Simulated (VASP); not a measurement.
# Ru (P6_3/mmc) in VASP: single point with r2SCAN

Aim: the single point of Ru with r2SCAN.

Everything below comes from runs of VASP 6.6.1. Logs are shortened: lines on timing, memory, paths and dates and some standing lists are left out, and cuts for length are marked.

### 1 The cell of the first run

Symmetry: P6_3/mmc, No. 194, hexagonal system. The conventional cell has a = 2.749 Å, b = 2.749 Å, c = 8.865 Å, α = 90.00°, β = 90.00°, γ = 120.00°. Ru (site symmetry -3m) has 12 Ru at 2.73 to 2.75 Å within 3.6 Å. Ru (site symmetry -6m2) has 12 Ru at 2.73 to 2.75 Å within 3.6 Å.

### 2 Single point, r2SCAN

POSCAR

```
Ru
1.0
    2.7485537587      0.0000000000      0.0000000000
   -1.3742768793      2.3803173787      0.0000000000
    0.0000000000      0.0000000000      8.8646283618
Ru
4
Direct
    0.0000000000      0.0000000000      0.0000000000
    0.0000000000      0.0000000000      0.5000000000
    0.3333333333      0.6666666667      0.7500000000
    0.6666666667      0.3333333333      0.2500000000
```

INCAR.step1

```
SYSTEM = Ru
PREC = Accurate
ENCUT = 550
ISMEAR = 0
SIGMA = 0.1
LREAL = .FALSE.
LASPH = .TRUE.
NELM = 120
NBANDS = 36
GGA = PE
ALGO = Normal
EDIFF = 1E-5
LWAVE = .TRUE.
LCHARG = .FALSE.
GGA_COMPAT = .FALSE.
```

INCAR.step2

```
SYSTEM = Ru
PREC = Accurate
ENCUT = 550
EDIFF = 1E-6
ISMEAR = 0
SIGMA = 0.1
LREAL = .FALSE.
LASPH = .TRUE.
NELM = 120
ALGO = Normal
ISIF = 2
LWAVE = .FALSE.
LCHARG = .FALSE.
METAGGA = R2SCAN
LMIXTAU = .TRUE.
NBANDS = 36
ISTART = 1
GGA_COMPAT = .FALSE.
```

KPOINTS

```
regular mesh
0
G
  9 9 2
  0 0 0
```

Potentials or basis: VASP PAW PBE potentials, release 64 (Ru_pv).

Launch:

```
$ cat potpaw_PBE.64/Ru_pv/POTCAR > POTCAR
$ cp INCAR.step1 INCAR
$ mpirun -np 1 vasp_std > vasp.out
$ cp INCAR.step2 INCAR
$ mpirun -np 1 vasp_std > vasp.out
```

OUTCAR:

```text
SYSTEM = Ru
   PREC = Accurate
   ENCUT = 550
   EDIFF = 1E-6
   ISMEAR = 0
   LREAL = .FALSE.
   LASPH = .TRUE.
   NELM = 120
   ISIF = 2
   METAGGA = R2SCAN
   ISTART = 1

 ion  position               nearest neighbor table
   1  0.000  0.000  0.000-   3 2.73   4 2.73   3 2.73   4 2.73   4 2.73   3 2.73
   2  0.000  0.000  0.500-   3 2.73   4 2.73   3 2.73   4 2.73   4 2.73   3 2.73
   3  0.333  0.667  0.750-   1 2.73   2 2.73   1 2.73   2 2.73   1 2.73   2 2.73
   4  0.667  0.333  0.250-   1 2.73   2 2.73   1 2.73   2 2.73   1 2.73   2 2.73

  LATTYP: Found a hexagonal cell.
 ALAT       =     2.7485537587
 C/A-ratio  =     3.2251973729

  Lattice vectors:

 A1 = (   2.7485537587,   0.0000000000,   0.0000000000)
 A2 = (  -1.3742768793,   2.3803173787,   0.0000000000)
 A3 = (   0.0000000000,   0.0000000000,   8.8646283618)

Analysis of symmetry for initial positions (statically):
=====================================================================
 Subroutine PRICEL returns:
 Original cell was already a primitive cell.

 Routine SETGRP: Setting up the symmetry group for a
 hexagonal supercell.

 Subroutine GETGRP returns: Found 24 space group operations
 (whereof 12 operations were pure point group operations)
 out of a pool of 24 trial point group operations.

The static configuration has the point symmetry D_3d.
 The point group associated with its full space group is D_6h.

Analysis of symmetry for dynamics (positions and initial velocities):
=====================================================================
 Subroutine PRICEL returns:
 Original cell was already a primitive cell.

 Routine SETGRP: Setting up the symmetry group for a
 hexagonal supercell.

 Subroutine GETGRP returns: Found 24 space group operations
 (whereof 12 operations were pure point group operations)
 out of a pool of 24 trial point group operations.

The dynamic configuration has the point symmetry D_3d.
 The point group associated with its full space group is D_6h.

 Subroutine INISYM returns: Found 24 space group operations
 (whereof 12 operations are pure point group operations),
 and found     1 'primitive' translations

----------------------------------------------------------------------------------------

                                     Primitive cell

  volume of cell :      57.9962

  direct lattice vectors                    reciprocal lattice vectors
     2.748553759  0.000000000  0.000000000     0.363827703  0.210056022  0.000000000
    -1.374276879  2.380317379  0.000000000     0.000000000  0.420112044  0.000000000
     0.000000000  0.000000000  8.864628362     0.000000000  0.000000000  0.112807888

  length of vectors
     2.748553759  2.748553759  8.864628362     0.420112044  0.420112044  0.112807888

  position of ions in fractional coordinates (direct lattice)
     0.000000000  0.000000000  0.000000000
     0.000000000  0.000000000  0.500000000
     0.333333333  0.666666667  0.750000000
     0.666666667  0.333333333  0.250000000

  ion indices of the primitive-cell ions
   primitive index   ion index
                 1           1
                 2           2
                 3           3
                 4           4

----------------------------------------------------------------------------------------

 KPOINTS: regular mesh

Automatic generation of k-mesh.
 Grid dimensions read from file:
 generate k-points for:    9    9    2

 Generating k-lattice:

  Cartesian coordinates                     Fractional coordinates (reciprocal lattice)
     0.040425300  0.023339558  0.000000000     0.111111111  0.000000000  0.000000000
     0.000000000  0.046679116  0.000000000     0.000000000  0.111111111  0.000000000
     0.000000000  0.000000000  0.056403944     0.000000000  0.000000000  0.500000000

  Length of vectors
     0.046679116  0.046679116  0.056403944

  Shift w.r.t. Gamma in fractional coordinates (k-lattice)
     0.000000000  0.000000000  0.000000000

 Subroutine IBZKPT returns following result:
 ===========================================

 Found     24 irreducible k-points:

 Following reciprocal coordinates:
            Coordinates               Weight
  0.000000  0.000000  0.000000      1.000000
  0.111111  0.000000  0.000000      6.000000
  0.222222  0.000000  0.000000      6.000000
  0.333333  0.000000  0.000000      6.000000
  0.444444  0.000000  0.000000      6.000000
  0.111111  0.111111  0.000000      6.000000
[... 16 lines left out ...]
  0.333333  0.222222  0.500000     12.000000
  0.333333  0.333333  0.500000      2.000000
   k-points           NKPTS =     24   k-points in BZ     NKDIM =     24   number of bands    NBANDS=     36
   number of dos      NEDOS =    301   number of ions     NIONS =      4
   total plane-waves  NPLWV =  40320
   dimension x,y,z NGX =    24 NGY =   24 NGZ =   70
   dimension x,y,z NGXF=    48 NGYF=   48 NGZF=  140
   ions per type =               4
   NGX,Y,Z   is equivalent  to a cutoff of  14.52, 14.52, 13.13 a.u.
   NGXF,Y,Z  is equivalent  to a cutoff of  29.03, 29.03, 26.26 a.u.
 SYSTEM =  Ru
   PREC   = accura    normal or accurate (medium, high low for compatibility)
   ISTART =      1    job   : 0-new  1-cont  2-samecut
   ICHARG =      0    charge: 1-file 2-atom 10-const
   ISPIN  =      1    spin polarized calculation?
   LNONCOLLINEAR =      F non collinear calculations
   LSORBIT =      F    spin-orbit coupling
   LASPH  =      T    aspherical Exc in radial PAW
   ENCUT  =  550.0 eV  40.42 Ry    6.36 a.u.   5.26  5.26 16.95*2*pi/ulx,y,z
   NELM   =    120;   NELMIN=  2; NELMDL=  0     # of ELM steps
   EDIFF  = 0.1E-05   stopping-criterion for ELM
   LREAL  =      F    real-space projection
   EDIFFG = 0.1E-04   stopping-criterion for IOM
   NSW    =      0    number of steps for IOM
   IBRION =     -1    ionic relax: 0-MD 1-quasi-New 2-CG
   NFREE  =      0    steps in history (QN), initial steepest desc. (CG)
   ISIF   =      2    stress and relaxation
   ISYM   =      2    0-nonsym 1-usesym 2-fastsym
   POTIM  = 0.5000    time-step for ionic-motion
   TEBEG  =    0.0;   TEEND  =   0.0 temperature during run
   PSTRESS=    0.0 pullay stress
   NELECT =      56.0000    total number of electrons
   NUPDOWN=      -1.0000    fix difference up-down
   EMIN   =  10.00;   EMAX   =-10.00  energy-range for DOS
   EFERMI =   0.00;   METHOD = LEGACY
   ISMEAR =     0;   SIGMA  =   0.10  broadening in eV -4-tet -1-fermi 0-gaus
   EFERMI_NEDOS =   21; number of points for ismear=-14 and -15
   IALGO  =     38    algorithm
   IMIX   =      4    mixing-type and parameters
     AMIX     =   0.40;   BMIX     =  1.00
     AMIX_MAG =   1.60;   BMIX_MAG =  1.00
  volume/ion in A,a.u.               =      14.50        97.84
  Fermi-wavevector in a.u.,A,eV,Ry     =   1.618096  3.057758 35.623247  2.618235
  Thomas-Fermi vector in A             =   2.712414
   LORBIT       =      0    0 simple, 1 ext, 2 COOP (PROOUT), +10 PAW based schemes
   METAGGA = R2SCAN    functional components
   LHFCALC =     F    Hartree Fock is set to
   AEXX    =    0.0000 exact exchange contribution
   IVDW    =     0    specifies the selected vdW correction
   LEPSILON=     F    determine dielectric tensor
   LRPA    =     F    only Hartree local field effects (RPA)
 non-spin polarized calculation
 Gauss-broadening in eV      SIGMA  =   0.10
  energy-cutoff  :      550.00
  volume of cell :       58.00
 maximum number of plane-waves:      1716
 NGX is ok and might be reduce to    24

 number of electron      56.0000023 magnetization

 Free energy of the ion-electron system (eV)
  ---------------------------------------------------
  ext. energy  EPLUGINS =         0.00000000
  ---------------------------------------------------
  free energy    TOTEN  =      -101.23859269 eV

  energy without entropy =     -101.21583332  energy(sigma->0) =     -101.22721301

 E-fermi :  11.5615     XC(G=0): -14.9425

 val. band max:       11.5119110512   @ k =   0.2222   0.2222   0.0000
 cond. band min:      11.5739841403   @ k =   0.2222   0.1111   0.5000
 fundamental gap:      0.0620730891
 Fermi energy:        11.5614927989

 k-point     1 :       0.0000    0.0000    0.0000
  band No.  band energies     occupation
      1     -33.2184      2.00000
      2     -32.7855      2.00000
      3     -32.7186      2.00000
      4     -32.4480      2.00000
      5     -32.4480      2.00000
      6     -32.3915      2.00000
[... 28 lines left out ...]
     35      12.9762      0.00000
     36      12.9762      0.00000

 k-point     2 :       0.1111    0.0000    0.0000
  band No.  band energies     occupation
      1     -33.1826      2.00000
      2     -32.7992      2.00000
      3     -32.7395      2.00000
      4     -32.5268      2.00000
      5     -32.4738      2.00000
      6     -32.4397      2.00000
[... 28 lines left out ...]
     35      13.0331      0.00000
     36      15.2721      0.00000

 k-point     3 :       0.2222    0.0000    0.0000
  band No.  band energies     occupation
      1     -33.0864      2.00000
      2     -32.8821      2.00000
      3     -32.8436      2.00000
      4     -32.7137      2.00000
      5     -32.6216      2.00000
      6     -32.5363      2.00000
[... 28 lines left out ...]
     35      13.1645      0.00000
     36      17.9348      0.00000

 k-point     4 :       0.3333    0.0000    0.0000
  band No.  band energies     occupation
      1     -33.0570      2.00000
      2     -33.0570      2.00000
      3     -32.9143      2.00000
      4     -32.9100      2.00000
      5     -32.8584      2.00000
      6     -32.6043      2.00000
[... 28 lines left out ...]
     35      13.7651      0.00000
     36      19.9321      0.00000

 k-point     5 :       0.4444    0.0000    0.0000
  band No.  band energies     occupation
      1     -33.1919      2.00000
      2     -33.1751      2.00000
      3     -33.0313      2.00000
      4     -33.0145      2.00000
      5     -32.7847      2.00000
      6     -32.6474      2.00000
[... 655 lines left out ...]
 k-point    22 :       0.2222    0.2222    0.5000
  band No.  band energies     occupation
      1     -33.0268      2.00000
      2     -33.0268      2.00000
      3     -32.9786      2.00000
      4     -32.9786      2.00000
      5     -32.7389      2.00000
      6     -32.7389      2.00000
[... 28 lines left out ...]
     35      18.1627      0.00000
     36      18.1627      0.00000

 k-point    23 :       0.3333    0.2222    0.5000
  band No.  band energies     occupation
      1     -33.0640      2.00000
      2     -33.0640      2.00000
      3     -33.0145      2.00000
      4     -33.0145      2.00000
      5     -32.7966      2.00000
      6     -32.7966      2.00000
[... 28 lines left out ...]
     35      19.1432      0.00000
     36      19.1432      0.00000

 k-point    24 :       0.3333    0.3333    0.5000
  band No.  band energies     occupation
      1     -33.0154      2.00000
      2     -33.0154      2.00000
      3     -32.9718      2.00000
      4     -32.9718      2.00000
      5     -32.8657      2.00000
      6     -32.8657      2.00000
[... 28 lines left out ...]
     35      19.2443      0.00000
     36      19.2443      0.00000

------------------------ aborting loop because EDIFF is reached ----------------------------------------

  FORCE on cell =-STRESS in cart. coord.  units (eV):
  Direction    XX          YY          ZZ          XY          YZ          ZX
  --------------------------------------------------------------------------------------
  -------------------------------------------------------------------------------------
  Total       -6.9562277     -6.9562277     -6.2975915     -0.0000000     -0.0000000      0.0000000
  in kB     -192.1696224   -192.1696224   -173.9744337     -0.0000000     -0.0000000      0.0000000
  external PRESSURE =    -186.1045595 kB  Pullay stress =       0.0000000 kB

 VOLUME and BASIS-vectors are now :
 -----------------------------------------------------------------------------
  energy-cutoff  :      550.00
  volume of cell :       58.00
      direct lattice vectors                 reciprocal lattice vectors
     2.748553759  0.000000000  0.000000000     0.363827703  0.210056022  0.000000000
    -1.374276879  2.380317379  0.000000000     0.000000000  0.420112044  0.000000000
     0.000000000  0.000000000  8.864628362     0.000000000  0.000000000  0.112807888

 POSITION                                       TOTAL-FORCE (eV/Angst)
 -----------------------------------------------------------------------------------
      0.00000      0.00000      0.00000         0.000000      0.000000      0.000000
      0.00000      0.00000      4.43231         0.000000      0.000000      0.000000
     -0.00000      1.58688      6.64847         0.000000      0.000000     -0.000000
      1.37428      0.79344      2.21616        -0.000000     -0.000000      0.000000
 -----------------------------------------------------------------------------------
    total drift:                                0.000000      0.000000     -0.000000

  FREE ENERGIE OF THE ION-ELECTRON SYSTEM (eV)
  ---------------------------------------------------
  free  energy   TOTEN  =      -101.2385926937 eV

  energy  without entropy=     -101.2158333201  energy(sigma->0) =     -101.22721301
```

Run time: 3.3 min. Hardware: 1 thread of AMD EPYC 7R13 (Zen 3), shared host; peak memory 0.18 GiB.

What came out:

| Item | Value |
| --- | --- |
| Free energy | -101.2386 eV |
| Pressure | -18.6 GPa |
| Band gap on the k mesh | zero (bands 28 and 29 overlap by 2.37 eV) |

Caveat: the cell stands under tension; the PAW data sets were made with another functional, which shifts forces and pressure a little.

The gap in the log of VASP goes by the Fermi energy; the results here count the filled bands.